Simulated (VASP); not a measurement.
Set up this calculation in VASP 6.6.1, as the native input.

```yaml
Task: single point
Functional: PBE
Potentials_or_basis: VASP PAW PBE potentials, release 64 (C, H)
Cutoff: 520 eV
k_mesh: 4 × 7 × 1
Occupations: gaussian, width 0.03 eV
Spin: no spin polarisation
Dipole_correction: yes
Further_INCAR_settings: ALGO = Normal; EDIFF = 1e-06; NBANDS = 70; NELMDL = -8
```

The structure of HC6 lies in POSCAR:

```
HC6
1.0
    5.0510420377      0.0000000000      0.0000000000
    0.0000000000      2.5255209687      0.0000000000
    0.0000000000      0.0000000000     25.9423716765
C H
24 4
Direct
   -0.0894730593      0.0000000000      0.3134838207
    0.5893485942      1.0000000000      0.3134362053
    0.5178068608      0.5000000000      0.3446695326
   -0.0180354780      0.5000000000      0.3447395719
    0.2501029040      0.5000000000      0.3759276726
    0.7495512928      0.5000000000      0.3830875517
    0.7496194885      1.0000000000      0.4160092083
    0.2501036903      1.0000000000      0.4117573416
    0.4968839372      0.0000000000      0.4485723785
    0.0030297757      0.0000000000      0.4481811140
    0.0030455554      0.5000000000      0.4824784070
    0.4968940505      0.5000000000      0.4830866064
    0.7531059589      0.5000000000      0.5169133874
    0.2469543924      0.5000000000      0.5175215797
    0.2469701951      0.0000000000      0.5518188783
    0.7531160359      0.0000000000      0.5514276133
   -0.0001037105      0.0000000000      0.5882426251
    0.5003804755      0.0000000000      0.5839908112
    0.5004486794      0.5000000000      0.6169124888
   -0.0001029042      0.5000000000      0.6240723274
    0.2680356557      0.5000000000      0.6552604233
    0.7321929471      0.5000000000      0.6553304555
    0.6606514188      0.0000000000      0.6865637960
    0.3394730424      0.0000000000      0.6865161900
    0.7448645575      0.0000000000      0.7256627453
    0.2549848355      0.0000000000      0.7255912726
   -0.0049856348      0.0000000000      0.2744087436
    0.5051364430      1.0000000000      0.2743372521
```

The input as run:

INCAR

```
PREC     = Accurate       # precision mode
ENCUT    = 520            # plane-wave cutoff, eV
EDIFF    = 1E-6           # SCF threshold, eV
ISMEAR   = 0              # smearing method
SIGMA    = 0.03           # smearing width, eV
LREAL    = False          # projectors in reciprocal space
LASPH    = True           # aspherical terms in the spheres
NELM     = 120            # most SCF steps
ALGO     = Normal         # electronic algorithm
ISIF     = 2              # what is computed and relaxed
LWAVE    = False          # write WAVECAR
LCHARG   = False          # write CHGCAR
LDIPOL   = True         
IDIPOL   = 3            
DIPOL    = 0.5 0.5 0.500
GGA      = PE             # functional
NBANDS   = 70             # bands
GGA_COMPAT= False        
NELMDL   = -8
```

KPOINTS

```
regular mesh
0
Gamma
  4 7 1
```

Potentials or basis: VASP PAW PBE potentials, release 64 (C, H).

Launch:

```console
$ cat potpaw_PBE.64/C/POTCAR potpaw_PBE.64/H/POTCAR > POTCAR
$ mpirun -np 1 vasp_std > vasp.out
```

Results of the run:

```yaml
Largest_force: 0.037 eV/Å
Band_gap_on_the_k_mesh: 3.06 eV
```

Wall time 15 min on 1 thread of Oxide Virtual Turin-like Processor, on a shared host, peak memory 0.45 GiB.
